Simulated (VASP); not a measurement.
# Y (Pm-3m) in VASP: further runs

Y is run at these levels: PBE; tasks: single point.

All numbers are computed with VASP 6.6.1; they aren't measurements. Logs are shortened: lines on timing, memory, paths and dates and some standing lists are left out, and cuts for length are marked.

## 1. The cell of the first run

Symmetry: Pm-3m, No. 221, cubic system. Conventional cell: a = 3.210 Å, b = 3.210 Å, c = 3.210 Å, α = 90.00°, β = 90.00°, γ = 90.00°. Y (site symmetry m-3m) has 6 Y at 3.21 Å within 4.2 Å.

This isn't the form of Y at room conditions, which is hcp.

## 2. Single point, PBE (33.09 Å³/atom)

Contents of INCAR:

```
PREC = Accurate ; ENCUT = 520
EDIFF = 1E-7 ; ISMEAR = -1
SIGMA = 0.08 ; LREAL = False
LASPH = True ; NELM = 60
ALGO = Normal ; ISIF = 2
LWAVE = False ; LCHARG = False
GGA = PE ; NBANDS = 12
```

Contents of KPOINTS:

```
Automatic mesh
0
Gamma
  11 11 11
```

Contents of POSCAR:

```
Y
1.0
    3.2104336525      0.0000000000      0.0000000000
    0.0000000000      3.2104336525      0.0000000000
    0.0000000000      0.0000000000      3.2104336525
Y
1
Direct
    0.0000000000      0.0000000000      0.0000000000
```

Potentials or basis: VASP PAW PBE potentials, release 64 (Y_sv).

Launch:

```bash
> cat potpaw_PBE.64/Y_sv/POTCAR > POTCAR
> mpirun -np 1 vasp_std > vasp.out
```

OUTCAR:

```text
PREC = Accurate
   ENCUT = 520
   EDIFF = 1E-7
   ISMEAR = -1
   LREAL = False
   LASPH = True
   NELM = 60
   ISIF = 2
   GGA = PE

 ion  position               nearest neighbor table
   1  0.000  0.000  0.000-

  LATTYP: Found a simple cubic cell.
 ALAT       =     3.2104336525

  Lattice vectors:

 A1 = (   3.2104336525,   0.0000000000,   0.0000000000)
 A2 = (   0.0000000000,   3.2104336525,   0.0000000000)
 A3 = (   0.0000000000,   0.0000000000,   3.2104336525)

Analysis of symmetry for initial positions (statically):
=====================================================================
 Subroutine PRICEL returns:
 Original cell was already a primitive cell.

 Routine SETGRP: Setting up the symmetry group for a
 simple cubic supercell.

 Subroutine GETGRP returns: Found 48 space group operations
 (whereof 48 operations were pure point group operations)
 out of a pool of 48 trial point group operations.

The static configuration has the point symmetry O_h .

Analysis of symmetry for dynamics (positions and initial velocities):
=====================================================================
 Subroutine PRICEL returns:
 Original cell was already a primitive cell.

 Routine SETGRP: Setting up the symmetry group for a
 simple cubic supercell.

 Subroutine GETGRP returns: Found 48 space group operations
 (whereof 48 operations were pure point group operations)
 out of a pool of 48 trial point group operations.

The dynamic configuration has the point symmetry O_h .

 Subroutine INISYM returns: Found 48 space group operations
 (whereof 48 operations are pure point group operations),
 and found     1 'primitive' translations

----------------------------------------------------------------------------------------

                                     Primitive cell

  volume of cell :      33.0896

  direct lattice vectors                    reciprocal lattice vectors
     3.210433652  0.000000000  0.000000000     0.311484400  0.000000000  0.000000000
     0.000000000  3.210433652  0.000000000     0.000000000  0.311484400  0.000000000
     0.000000000  0.000000000  3.210433652     0.000000000  0.000000000  0.311484400

  length of vectors
     3.210433652  3.210433652  3.210433652     0.311484400  0.311484400  0.311484400

  position of ions in fractional coordinates (direct lattice)
     0.000000000  0.000000000  0.000000000

  ion indices of the primitive-cell ions
   primitive index   ion index
                 1           1

----------------------------------------------------------------------------------------

 KPOINTS: Automatic mesh

Automatic generation of k-mesh.
 Grid dimensions read from file:
 generate k-points for:   11   11   11

 Generating k-lattice:

  Cartesian coordinates                     Fractional coordinates (reciprocal lattice)
     0.028316764  0.000000000  0.000000000     0.090909091  0.000000000  0.000000000
     0.000000000  0.028316764  0.000000000     0.000000000  0.090909091  0.000000000
     0.000000000  0.000000000  0.028316764     0.000000000  0.000000000  0.090909091

  Length of vectors
     0.028316764  0.028316764  0.028316764

  Shift w.r.t. Gamma in fractional coordinates (k-lattice)
     0.000000000  0.000000000  0.000000000

 Subroutine IBZKPT returns following result:
 ===========================================

 Found     56 irreducible k-points:

 Following reciprocal coordinates:
            Coordinates               Weight
  0.000000  0.000000  0.000000      1.000000
  0.090909  0.000000  0.000000      6.000000
  0.181818  0.000000  0.000000      6.000000
  0.272727  0.000000  0.000000      6.000000
  0.363636  0.000000  0.000000      6.000000
  0.454545  0.000000  0.000000      6.000000
[... 16 lines left out ...]
  0.181818  0.090909  0.090909     24.000000
  0.272727  0.090909  0.090909     24.000000
 [... further k-points ...]
   k-points           NKPTS =     56   k-points in BZ     NKDIM =     56   number of bands    NBANDS=     12
   number of dos      NEDOS =    301   number of ions     NIONS =      1
   total plane-waves  NPLWV =  13824
   dimension x,y,z NGX =    24 NGY =   24 NGZ =   24
   dimension x,y,z NGXF=    48 NGYF=   48 NGZF=   48
   ions per type =               1
   NGX,Y,Z   is equivalent  to a cutoff of  12.43, 12.43, 12.43 a.u.
   NGXF,Y,Z  is equivalent  to a cutoff of  24.86, 24.86, 24.86 a.u.
 SYSTEM =  unknown system
   PREC   = accura    normal or accurate (medium, high low for compatibility)
   ISTART =      0    job   : 0-new  1-cont  2-samecut
   ICHARG =      2    charge: 1-file 2-atom 10-const
   ISPIN  =      1    spin polarized calculation?
   LNONCOLLINEAR =      F non collinear calculations
   LSORBIT =      F    spin-orbit coupling
   LASPH  =      T    aspherical Exc in radial PAW
   ENCUT  =  520.0 eV  38.22 Ry    6.18 a.u.   5.97  5.97  5.97*2*pi/ulx,y,z
   NELM   =     60;   NELMIN=  2; NELMDL= -5     # of ELM steps
   EDIFF  = 0.1E-06   stopping-criterion for ELM
   LREAL  =      F    real-space projection
   EDIFFG = 0.1E-05   stopping-criterion for IOM
   NSW    =      0    number of steps for IOM
   IBRION =     -1    ionic relax: 0-MD 1-quasi-New 2-CG
   NFREE  =      0    steps in history (QN), initial steepest desc. (CG)
   ISIF   =      2    stress and relaxation
   ISYM   =      2    0-nonsym 1-usesym 2-fastsym
   POTIM  = 0.5000    time-step for ionic-motion
   TEBEG  =    0.0;   TEEND  =   0.0 temperature during run
   PSTRESS=    0.0 pullay stress
   NELECT =      11.0000    total number of electrons
   NUPDOWN=      -1.0000    fix difference up-down
   EMIN   =  10.00;   EMAX   =-10.00  energy-range for DOS
   EFERMI =   0.00;   METHOD = LEGACY
   ISMEAR =    -1;   SIGMA  =   0.08  broadening in eV -4-tet -1-fermi 0-gaus
   EFERMI_NEDOS =   21; number of points for ismear=-14 and -15
   IALGO  =     38    algorithm
   IMIX   =      4    mixing-type and parameters
     AMIX     =   0.40;   BMIX     =  1.00
     AMIX_MAG =   1.60;   BMIX_MAG =  1.00
  volume/ion in A,a.u.               =      33.09       223.30
  Fermi-wavevector in a.u.,A,eV,Ry     =   1.134076  2.143092 17.498828  1.286128
  Thomas-Fermi vector in A             =   2.270779
   LORBIT       =      0    0 simple, 1 ext, 2 COOP (PROOUT), +10 PAW based schemes
   GGA     = PE    functional components
   LHFCALC =     F    Hartree Fock is set to
   AEXX    =    0.0000 exact exchange contribution
   IVDW    =     0    specifies the selected vdW correction
   LEPSILON=     F    determine dielectric tensor
   LRPA    =     F    only Hartree local field effects (RPA)
 non-spin polarized calculation
  energy-cutoff  :      520.00
  volume of cell :       33.09
 maximum number of plane-waves:       912
 NGX is ok and might be reduce to    24
   NGX = 11   NGY = 11   NGZ = 11

 number of electron      11.0000001 magnetization

 Free energy of the ion-electron system (eV)
  ---------------------------------------------------
  ext. energy  EPLUGINS =         0.00000000
  ---------------------------------------------------
  free energy    TOTEN  =        -5.65631226 eV

  energy without entropy =       -5.60561153  energy(sigma->0) =       -5.63096189

 E-fermi :   2.9652     XC(G=0):  -9.3445

 val. band max:        2.9478288813   @ k =   0.2727   0.0909   0.0909
 cond. band min:       2.9692665030   @ k =   0.3636   0.3636   0.0909
 fundamental gap:      0.0214376217
 Fermi energy:         2.9651716630

 k-point     1 :       0.0000    0.0000    0.0000
  band No.  band energies     occupation
      1     -39.9575      2.00000
      2     -19.5555      2.00000
      3     -19.5555      2.00000
      4     -19.5555      2.00000
      5      -1.5801      2.00000
      6       2.2930      1.99955
      7       2.2930      1.99955
      8       8.4252      0.00000
      9       8.4252      0.00000
     10       8.4252      0.00000
     11      13.4362      0.00000
     12      13.4362      0.00000

 k-point     2 :       0.0909    0.0000    0.0000
  band No.  band energies     occupation
      1     -39.9511      2.00000
      2     -19.6243      2.00000
      3     -19.5497      2.00000
      4     -19.5497      2.00000
      5      -1.4111      2.00000
      6       2.3444      1.99915
      7       2.4445      1.99702
      8       8.0974      0.00000
      9       8.0974      0.00000
     10       8.4460      0.00000
     11      12.6513      0.00000
     12      13.8482      0.00000

 k-point     3 :       0.1818    0.0000    0.0000
  band No.  band energies     occupation
      1     -39.9339      2.00000
      2     -19.8047      2.00000
      3     -19.5341      2.00000
      4     -19.5341      2.00000
      5      -0.9443      2.00000
      6       2.4877      1.99490
      7       2.8424      1.64549
      8       7.3916      0.00000
      9       7.3916      0.00000
     10       8.5028      0.00000
     11      11.3355      0.00000
     12      14.7870      0.00000
[... 286 lines left out ...]
 k-point    23 :       0.1818    0.0909    0.0909
  band No.  band energies     occupation
      1     -39.9213      2.00000
      2     -19.7914      2.00000
      3     -19.5992      2.00000
      4     -19.5919      2.00000
      5      -0.6180      2.00000
      6       2.7426      1.88335
      7       3.0055      0.75336
      8       6.9552      0.00000
      9       7.1019      0.00000
     10       7.8977      0.00000
     11      12.1065      0.00000
     12      14.0848      0.00000

 k-point    24 :       0.2727    0.0909    0.0909
  band No.  band energies     occupation
      1     -39.8988      2.00000
      2     -20.0173      2.00000
      3     -19.5777      2.00000
      4     -19.5706      2.00000
      5       0.0359      2.00000
      6       2.9478      1.10797
      7       3.3901      0.00982
      8       6.3278      0.00000
      9       6.4139      0.00000
     10       7.9959      0.00000
     11      11.0654      0.00000
     12      14.8376      0.00000

 [... further k-points ...]

------------------------ aborting loop because EDIFF is reached ----------------------------------------

  FORCE on cell =-STRESS in cart. coord.  units (eV):
  Direction    XX          YY          ZZ          XY          YZ          ZX
  --------------------------------------------------------------------------------------
  -------------------------------------------------------------------------------------
  Total        0.3036921      0.3036921      0.3036921     -0.0000000      0.0000000     -0.0000000
  in kB       14.7045922     14.7045922     14.7045922     -0.0000000      0.0000000     -0.0000000
  external PRESSURE =      14.7045922 kB  Pullay stress =       0.0000000 kB

 VOLUME and BASIS-vectors are now :
 -----------------------------------------------------------------------------
  energy-cutoff  :      520.00
  volume of cell :       33.09
      direct lattice vectors                 reciprocal lattice vectors
     3.210433652  0.000000000  0.000000000     0.311484400  0.000000000  0.000000000
     0.000000000  3.210433652  0.000000000     0.000000000  0.311484400  0.000000000
     0.000000000  0.000000000  3.210433652     0.000000000  0.000000000  0.311484400

 POSITION                                       TOTAL-FORCE (eV/Angst)
 -----------------------------------------------------------------------------------
      0.00000      0.00000      0.00000         0.000000      0.000000      0.000000
 -----------------------------------------------------------------------------------
    total drift:                                0.000000      0.000000      0.000000

  FREE ENERGIE OF THE ION-ELECTRON SYSTEM (eV)
  ---------------------------------------------------
  free  energy   TOTEN  =        -5.6563122565 eV

  energy  without entropy=       -5.6056115269  energy(sigma->0) =       -5.63096189
```

It took 29 s on 1 thread of Intel Xeon 8259CL, shared host; peak memory 0.16 GiB.

Results:

```yaml
Free_energy: -5.6563 eV
Pressure: 1.5 GPa
Band_gap_on_the_k_mesh: zero (an odd number of electrons rules out a gap without spin polarisation)
```

## 3. Single point, PBE

This run uses another cell than the first one, of 34.83 Å³/atom.

Contents of INCAR:

```
SYSTEM = Y
PREC = Accurate
ENCUT = 520
EDIFF = 1E-6
ISMEAR = -1
SIGMA = 0.08
LREAL = .False.
LASPH = .True.
NELM = 60
ALGO = Normal
ISIF = 2
LWAVE = .False.
LCHARG = .False.
GGA = PE
NBANDS = 12
```

Contents of KPOINTS:

```
Automatic mesh
0
Gamma
  11 11 11
  0 0 0
```

Contents of POSCAR:

```
Y
1.0
    3.2657968366      0.0000000000      0.0000000000
    0.0000000000      3.2657968366      0.0000000000
    0.0000000000      0.0000000000      3.2657968366
Y
1
Direct
    0.0000000000      0.0000000000      0.0000000000
```

Potentials or basis: VASP PAW PBE potentials, release 64 (Y_sv).

Launch:

```bash
> cat potpaw_PBE.64/Y_sv/POTCAR > POTCAR
> mpirun -np 1 vasp_std > vasp.out
```

Wall time 22 s (1 thread of Intel Xeon 8259CL, shared host); peak memory 0.16 GiB.

The run converged. Its results:

| Property | Result |
| --- | --- |
| Free energy | -5.6640 eV |
| Pressure | 0.0 GPa |
| Band gap on the k mesh | zero (an odd number of electrons rules out a gap without spin polarisation) |

Levels at points of the mesh, in eV from the Fermi level:
```tsv
k point	band 2	band 3	band 4	band 5	band 6	band 7	band 8	band 9
(0.00, 0.00, 0.00)	-22.66	-22.66	-22.66	-4.47	-0.60	-0.60	5.18	5.18
```

The gap in the log of VASP goes by the Fermi energy; the results here count the filled bands.